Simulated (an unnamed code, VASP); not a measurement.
TaN: VASP beside the unnamed code

Contents of INCAR:

```
ALGO = Normal
DIPOL = 0.5 0.5 0.656
EDIFF = 1E-6
ENCUT = 520
GGA = PE
GGA_COMPAT = F
IDIPOL = 3
ISIF = 2
ISMEAR = 1
IVDW = 12
LASPH = T
LCHARG = F
LDIPOL = T
LREAL = F
LWAVE = F
NBANDS = 42
NELM = 120
NELMDL = -8
PREC = Accurate
SIGMA = 0.1
```

KPOINTS

```
k-points
0
Gamma
  12 12 1
```

File POSCAR:

```
TaN
1.0
    3.0083412158      0.0000000000      0.0000000000
    0.0000000000      3.0083412158      0.0000000000
    0.0000000000      0.0000000000     27.6276519164
Ta N
4 4
Direct
    0.0000000000      0.0000000000      0.5358734429
    0.5000000000      0.5000000000      0.6067156638
    1.0000000000      0.0000000000      0.7034908733
    0.5000000000      0.5000000000      0.7741707888
    0.5000000000      0.5000000000      0.5247534549
    0.0000000000      0.0000000000      0.6213424372
    0.5000000000      0.5000000000      0.6932128658
    0.0000000000      0.0000000000      0.7898807638
```

Input for the unnamed code:

```yaml
crystal:
  lattice:
    - [3.0083412158, 0.0, 0.0]
    - [0.0, 3.0083412158, 0.0]
    - [0.0, 0.0, 27.6276519164]
  atoms:
    - { symbol: Ta, position: [0.0, 0.0, 0.5358734429] }
    - { symbol: "N", position: [0.5, 0.5, 0.5247534549] }
    - { symbol: Ta, position: [0.5, 0.5, 0.6067156638] }
    - { symbol: "N", position: [0.0, 0.0, 0.6213424372] }
    - { symbol: Ta, position: [1.0, 0.0, 0.7034908733] }
    - { symbol: "N", position: [0.5, 0.5, 0.6932128658] }
    - { symbol: Ta, position: [0.5, 0.5, 0.7741707888] }
    - { symbol: "N", position: [0.0, 0.0, 0.7898807638] }
basis:
  ecutwfc: 420
kpoints:
  mp_grid: { grid: [12, 12, 1] }
hamiltonian:
  xc: pbe
  dispersion: d3bj
  pseudopotentials: { kind: paw, paw: { folder: soft_1 } }
scf:
  occupations: { method: methfessel_paxton, width: 0.1 }
  n_extra_bands: 10
  max_iter: 160
output:
  forces: true
  eigenvalues: true
efield:
  axis: 3
  dipole_correction: true
```

Alike in both runs: task single point; functional PBE; dispersion D3(BJ); k mesh 12 × 12 × 1; occupations methfessel-paxton of order 1, width 0.1 eV; no spin polarisation.

```csv
,VASP,unnamed code
version,VASP 6.6.1,unnamed code
potentials or method,"VASP PAW PBE potentials, release 64 (Ta_pv, N)","scalar-relativistic, plane waves, PAW"
plane-wave cutoff (eV),520,420
valence electrons in the cell,64,72
```

```csv
,VASP,unnamed code,unnamed code less VASP
gap on the k mesh at the Fermi level (eV),none,none,-
rms of the force components (eV/Å),0.284,0.284,-0.0003
```

A gap of «none» marks a metal or a gap that the smearing closes. VASP's potentials hold 64 valence electrons a cell and the unnamed code's 72, so a difference there can come from the potentials and not from the codes.

Spin-orbit coupling is off throughout.

Cost of the runs:

- unnamed code: 7.1 s of wall time on 4 threads of an Intel Xeon Platinum 8488C (Sapphire Rapids), started by `dft run input.yaml --threads 4 --pin off --max-ram 12288MiB --backend cpu --events-out ev --progress --plain --runs-dir out`.

Each run was timed once on a host shared with other jobs, which can slow it. A time includes anything else that the run computed. The unnamed code was a development build. These times show the scale of the cost.
